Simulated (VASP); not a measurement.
Input of a VASP 6.6.1 run:

Contents of INCAR:

```
SYSTEM = Si2W
PREC = Accurate
ENCUT = 520
EDIFF = 1E-7
ISMEAR = 0
SIGMA = 0.1
LREAL = .FALSE.
LASPH = .TRUE.
NELM = 80
ALGO = Normal
ISIF = 2
LWAVE = .FALSE.
LCHARG = .FALSE.
GGA = PS
NBANDS = 31
```

The input KPOINTS:

```
regular mesh
0
G
  12 12 6
  0 0 0
```

The input POSCAR:

```
Si2W
1.0
    3.1544620687      0.0000000000      0.0000000000
    0.0000000000      3.1544620687      0.0000000000
    0.0000000000      0.0000000000      7.8860741213
Si W
4 2
Direct
    0.0000000000      0.0000000000      0.3344989451
    0.5000000000      0.5000000000      0.1655010549
    0.5000000000      0.5000000000      0.8344989451
    0.0000000000      0.0000000000      0.6655010549
    0.0000000000      0.0000000000      0.0000000000
    0.5000000000      0.5000000000      0.5000000000
```

Potentials or basis: VASP PAW PBE potentials, release 64 (Si, W_sv).

Launch:

```bash
$ cat potpaw_PBE.64/Si/POTCAR potpaw_PBE.64/W_sv/POTCAR > POTCAR
$ mpirun -np 1 vasp_std > vasp.out
```

Question: Predict the largest force.

Answer: 0.061 eV/Å.

Question: Estimate the band gap on the k mesh.

Answer: Zero (bands 22 and 23 overlap by 1.18 eV).

Stress tensor (GPa, compression positive):
```
 8.53  0.00  0.00
 0.00  8.53  0.00
 0.00  0.00 -1.21
```

Caveat: the cell differs from its parent crystal (biaxial strain in the a-b plane: -1.5 %); the stress differs along the axes, from -1 to 9 GPa; the PAW data sets were made with another functional, which shifts forces and pressure a little; spin-orbit coupling is left out, which moves the levels of the heavy elements.

Time and hardware: the PBEsol single point behind this (6 atoms in its input) took 99 s of wall time on one MPI rank of AMD EPYC 9R45 (Zen 5). The host was shared with other jobs.
